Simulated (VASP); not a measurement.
# Ca (I4/mmm) in VASP: notebook, part 2 of 2

VASP 6.6.1. Earlier steps stand in the parts before.

### Step 3. Single point, PBEsol (biaxial strain in the a-b plane: +4.0 %, then relaxed in part)

INCAR reads:

```
SYSTEM = Ca
  PREC = Accurate
  ENCUT = 520
  EDIFF = 1E-6
  ISMEAR = 0
  SIGMA = 0.1
  LREAL = .FALSE.
  LASPH = .TRUE.
  NELM = 100
  ALGO = Fast
  ISIF = 2
  LWAVE = .FALSE.
  LCHARG = .FALSE.
  GGA = PS
  NBANDS = 17
```

KPOINTS reads:

```
Automatic mesh
0
G
  10 10 10
  0 0 0
```

POSCAR reads:

```
Ca
1.0
    4.5006212867      0.0000000000      0.0000000000
    0.0000000000      4.5006212867      0.0000000000
    0.0000000000      0.0000000000      4.0570300341
Ca
2
Direct
    0.0000000000      0.0000000000      0.5000000000
    0.5000000000      0.5000000000      0.0000000000
```

Potentials or basis: VASP PAW PBE potentials, release 64 (Ca_sv).

The run is started by

```sh
> cat potpaw_PBE.64/Ca_sv/POTCAR > POTCAR
> mpirun -np 1 vasp_std > vasp.out
```

OUTCAR:

```text
SYSTEM = Ca
   PREC = Accurate
   ENCUT = 520
   EDIFF = 1E-6
   ISMEAR = 0
   LREAL = .FALSE.
   LASPH = .TRUE.
   NELM = 100
   ISIF = 2
   GGA = PS

 ion  position               nearest neighbor table
   1  0.000  0.000  0.500-
   2  0.500  0.500  0.000-

  LATTYP: Found a simple tetragonal cell.
 ALAT       =     4.5006212867
 C/A-ratio  =     0.9014377740

  Lattice vectors:

 A1 = (   4.5006212867,   0.0000000000,   0.0000000000)
 A2 = (   0.0000000000,   4.5006212867,   0.0000000000)
 A3 = (   0.0000000000,   0.0000000000,   4.0570300341)

Analysis of symmetry for initial positions (statically):
=====================================================================
 Subroutine PRICEL returns following result:

  LATTYP: Found a body centered tetragonal cell.
 ALAT       =     4.5006212867
 C/A-ratio  =     0.9014377740

  Lattice vectors:

 A1 = (  -2.2503106434,  -2.2503106434,  -2.0285150171)
 A2 = (   2.2503106434,   2.2503106434,  -2.0285150171)
 A3 = (   2.2503106434,  -2.2503106434,   2.0285150171)

   2 primitive cells build up your supercell.

 Routine SETGRP: Setting up the symmetry group for a
 simple tetragonal supercell.

 Subroutine GETGRP returns: Found 16 space group operations
 (whereof 16 operations were pure point group operations)
 out of a pool of 16 trial point group operations.

The static configuration has the point symmetry D_4h.

Analysis of symmetry for dynamics (positions and initial velocities):
=====================================================================
 Subroutine PRICEL returns following result:

  LATTYP: Found a body centered tetragonal cell.
 ALAT       =     4.5006212867
 C/A-ratio  =     0.9014377740

  Lattice vectors:

 A1 = (  -2.2503106434,  -2.2503106434,  -2.0285150171)
[... 125 lines left out ...]
   ISMEAR =     0;   SIGMA  =   0.10  broadening in eV -4-tet -1-fermi 0-gaus
   EFERMI_NEDOS =   21; number of points for ismear=-14 and -15
   IALGO  =     68    algorithm
   IMIX   =      4    mixing-type and parameters
     AMIX     =   0.40;   BMIX     =  1.00
     AMIX_MAG =   1.60;   BMIX_MAG =  1.00
  volume/ion in A,a.u.               =      41.09       277.28
  Fermi-wavevector in a.u.,A,eV,Ry     =   1.022117  1.931520 14.214310  1.044722
  Thomas-Fermi vector in A             =   2.155778
   LORBIT       =      0    0 simple, 1 ext, 2 COOP (PROOUT), +10 PAW based schemes
   GGA     = PS    functional components
   LHFCALC =     F    Hartree Fock is set to
   AEXX    =    0.0000 exact exchange contribution
   IVDW    =     0    specifies the selected vdW correction
   LEPSILON=     F    determine dielectric tensor
   LRPA    =     F    only Hartree local field effects (RPA)
 non-spin polarized calculation
 RMM-DIIS sequential band-by-band and
 Gauss-broadening in eV      SIGMA  =   0.10
  energy-cutoff  :      520.00
  volume of cell :       82.18
 maximum number of plane-waves:      2243
 NGX is ok and might be reduce to    36

 number of electron      20.0000000 magnetization

 Free energy of the ion-electron system (eV)
  ---------------------------------------------------
  ext. energy  EPLUGINS =         0.00000000
  ---------------------------------------------------
  free energy    TOTEN  =        -4.24150671 eV

  energy without entropy =       -4.22967503  energy(sigma->0) =       -4.23559087

 E-fermi :   2.0378     XC(G=0):  -7.8939

 val. band max:        2.0337374545   @ k =   0.5000   0.4000   0.0000
 cond. band min:       2.0526423800   @ k =   0.5000   0.4000   0.1000
 fundamental gap:      0.0189049255
 Fermi energy:         2.0378097398

 k-point     1 :       0.0000    0.0000    0.0000
  band No.  band energies     occupation
      1     -39.7809      2.00000
      2     -39.7514      2.00000
      3     -20.8829      2.00000
      4     -20.8829      2.00000
      5     -20.8700      2.00000
      6     -20.7799      2.00000
[... 457 lines left out ...]
      4     -20.8681      2.00000
      5     -20.8550      2.00000
      6     -20.8035      2.00000
[... 9 lines left out ...]
     16       4.7458      0.00000
     17       4.9577      0.00000

 [... further k-points ...]

------------------------ aborting loop because EDIFF is reached ----------------------------------------

  FORCE on cell =-STRESS in cart. coord.  units (eV):
  Direction    XX          YY          ZZ          XY          YZ          ZX
  --------------------------------------------------------------------------------------
  -------------------------------------------------------------------------------------
  Total       -0.2020757     -0.2020757     -0.0169313      0.0000000      0.0000000     -0.0000000
  in kB       -3.9397758     -3.9397758     -0.3301016      0.0000000      0.0000000     -0.0000000
  external PRESSURE =      -2.7365511 kB  Pullay stress =       0.0000000 kB

 VOLUME and BASIS-vectors are now :
 -----------------------------------------------------------------------------
  energy-cutoff  :      520.00
  volume of cell :       82.18
      direct lattice vectors                 reciprocal lattice vectors
     4.500621287  0.000000000  0.000000000     0.222191546  0.000000000  0.000000000
     0.000000000  4.500621287  0.000000000     0.000000000  0.222191546  0.000000000
     0.000000000  0.000000000  4.057030034     0.000000000  0.000000000  0.246485728

 POSITION                                       TOTAL-FORCE (eV/Angst)
 -----------------------------------------------------------------------------------
      0.00000      0.00000      2.02852        -0.000000     -0.000000      0.000000
      2.25031      2.25031      0.00000         0.000000      0.000000      0.000000
 -----------------------------------------------------------------------------------
    total drift:                                0.000000      0.000000      0.000000

  FREE ENERGIE OF THE ION-ELECTRON SYSTEM (eV)
  ---------------------------------------------------
  free  energy   TOTEN  =        -4.2415067078 eV

  energy  without entropy=       -4.2296750262  energy(sigma->0) =       -4.23559087
```

It took 65 s on 1 thread of Intel Xeon 6975P-C (Granite Rapids), shared host; peak memory 0.29 GiB.

Results:

```
Free energy            : -4.2415 eV
Pressure               : -0.3 GPa
Band gap on the k mesh : zero (bands 10 and 11 overlap by 0.52 eV)
```

Stress tensor (GPa, compression positive):
```
-0.39  0.00  0.00
 0.00 -0.39  0.00
 0.00  0.00 -0.03
```

Caveat: the cell differs from its parent crystal (biaxial strain in the a-b plane: +4.0 %, then relaxed in part); the PAW data sets were made with another functional, which shifts forces and pressure a little.

### Step 4. Single point, PBEsol (biaxial strain in the a-b plane: +4.0 %)

INCAR reads:

```
ALGO = Fast ; EDIFF = 1E-6
ENCUT = 520 ; GGA = PS
ISIF = 2 ; ISMEAR = 0
LASPH = True ; LCHARG = False
LREAL = False ; LWAVE = False
NBANDS = 17 ; NELM = 80
PREC = Accurate ; SIGMA = 0.1
```

KPOINTS reads:

```
k-points
0
Gamma
  10 10 10
```

Changes to POSCAR since step 3:

```diff
@@ -4,3 +4,3 @@
     0.0000000000      4.5006212867      0.0000000000
-    0.0000000000      0.0000000000      4.0570300341
+    0.0000000000      0.0000000000      4.2027431404
 Ca
```

The run is started by

```sh
> cat potpaw_PBE.64/Ca_sv/POTCAR > POTCAR
> mpirun -np 1 vasp_std > vasp.out
```

It took 70 s on 1 thread of Intel Xeon 6975P-C (Granite Rapids), shared host; peak memory 0.29 GiB.

The run converged. Its results:

- Free energy: -4.2338 eV
- Pressure: -0.8 GPa
- Band gap on the k mesh: zero (bands 10 and 11 overlap by 0.49 eV)

Levels at points of the mesh, in eV from the Fermi level:
| k point | band 7 | band 8 | band 9 | band 10 | band 11 | band 12 | band 13 | band 14 |
| --- | --- | --- | --- | --- | --- | --- | --- | --- |
| (0.00, 0.00, 0.00) | -22.90 | -22.90 | -4.07 | -0.02 | 0.11 | 2.06 | 2.38 | 2.38 |
| (0.50, 0.00, 0.00) | -22.95 | -22.95 | -2.11 | -2.11 | 1.37 | 1.37 | 2.00 | 2.00 |
| (0.50, 0.50, 0.00) | -22.90 | -22.90 | -1.03 | -1.03 | -0.18 | -0.18 | 1.58 | 1.58 |
| (0.00, 0.00, 0.50) | -22.95 | -22.95 | -1.86 | -1.86 | 1.49 | 1.49 | 1.97 | 1.97 |
| (0.50, 0.00, 0.50) | -22.91 | -22.91 | -0.86 | -0.86 | 0.05 | 0.05 | 1.19 | 1.19 |
| (0.50, 0.50, 0.50) | -22.97 | -22.97 | 0.31 | 0.31 | 0.31 | 0.31 | 0.39 | 0.39 |

Caveat: the cell differs from its parent crystal (biaxial strain in the a-b plane: +4.0 %); the PAW data sets were made with another functional, which shifts forces and pressure a little.

### Step 5. Overview

| cell | gap on the mesh (eV) | pressure (GPa) |
| --- | --- | --- |
| a = 4.154, b = 4.154, c = 4.729 Å, 2 atoms | none | -0.1 |
| a = 4.501, b = 4.501, c = 4.057 Å, 2 atoms | none | -0.3 |
| a = 4.501, b = 4.501, c = 4.203 Å, 2 atoms | none | -0.8 |

Alike in all rows: task single point; level PBEsol; potentials or basis VASP PAW PBE potentials, release 64 (Ca_sv); no spin polarisation; k mesh 10 × 10 × 10; cutoff (eV) 520; smearing gaussian 0.1 eV.

Caveats: the PAW data sets were made with another functional, which shifts forces and pressure a little.

Total energies depend on the potentials used, so only differences within one code and one set of settings carry meaning.
